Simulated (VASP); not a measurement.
A run of VASP 6.6.1:

The input INCAR:

```
PREC = Accurate
ENCUT = 500
EDIFF = 1E-8
ISMEAR = -1
SIGMA = 0.15
LREAL = False
LASPH = True
NELM = 120
ALGO = Normal
ISIF = 2
LWAVE = False
LCHARG = False
NBANDS = 13
IBRION = 8
NSW = 1
GGA_COMPAT = False
```

Contents of KPOINTS:

```
Automatic mesh
0
Gamma
  16 16 16
```

Contents of POSCAR:

```
W
1.0
   -1.5676927485      1.5676927485      1.5676927485
    1.5676927485     -1.5676927485      1.5676927485
    1.5676927485      1.5676927485     -1.5676927485
W
1
Direct
    0.0000000000      0.0000000000      0.0000000000
```

Potentials or basis: VASP PAW LDA potentials, release 64 (W_sv).

The run is started by

```bash
$ cat potpaw_LDA.64/W_sv/POTCAR > POTCAR
$ mpirun -np 1 vasp_std > vasp.out
```

Hardware: 1 thread of Intel Xeon 8481C, with other jobs on the host.

Question: Estimate the wall time of this run.

Answer: It took 2.1 min on 1 thread of Intel Xeon 8481C (shared host), peak memory 0.24 GiB. Counts: scf iterations 31, k points 145.
